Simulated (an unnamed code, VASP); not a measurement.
**Ge5CN8 in VASP and in the unnamed code**

```xyz
14
Lattice="7.6520 0.0000 0.0561 0.0000 3.0227 0.0000 -3.7778 0.0000 6.7910" Properties=species:S:1:pos:R:3 pbc="T T T"
Ge    1.3578    1.5114    5.6547
Ge    5.4458    0.0000    1.5887
Ge    3.5384    0.0000    4.0073
Ge    0.3984    1.5114    2.7252
Ge   -1.6669    1.5114    5.4090
C     2.5267    0.0000    1.3745
N    -0.0386    1.5114    4.5200
N     3.6888    0.0000    2.1677
N     2.6483    1.5114    4.3737
N     1.6218    0.0000    6.5895
N    -2.5589    0.0000    4.8933
N     6.3011    1.5114    2.1394
N     1.2613    0.0000    2.0588
N     2.5955    1.5114    0.4279
```

Alike in both runs: task single point; functional PBE0; k mesh 2 × 6 × 2; no spin polarisation.

```csv
,VASP,unnamed code
version,VASP 6.6.1,unnamed code
potentials or method,"VASP PAW PBE potentials, release 64 (Ge_d, C, N)","plane waves, PAW"
plane-wave cutoff (eV),520,420
occupations,"gaussian, width 0.01 eV",fixed
valence electrons in the cell,114,114
```

|  | VASP | unnamed code | unnamed code less VASP |
| --- | --- | --- | --- |
| gap on the k mesh at the Fermi level (eV) | 3.30 | 3.27 | -0.026 |
| pressure (GPa) | -2.2 | -1.6 | +0.66 |
| traceless stress, the component that is largest in VASP (GPa) | -0.52 | -0.37 | +0.151 |
| rms of the force components (eV/Å) | 0.080 | 0.069 | -0.0108 |

Atom by atom the forces differ by 0.031 eV/Å (rms over components). The unnamed code's warnings: stress exchange threshold loose, stress scf threshold loose.

The k mesh is coarse, so the values compare programs but aren't converged.

Time and hardware:

- unnamed code: 58 s of wall time on 1 NVIDIA H100 GPU, with 2 threads of an AMD EPYC 7R13 (Zen 3).

Each run was timed once on a shared host, so it is rough. A run may also have computed things that aren't shown. The unnamed code was a development build. These times show the scale of the cost.
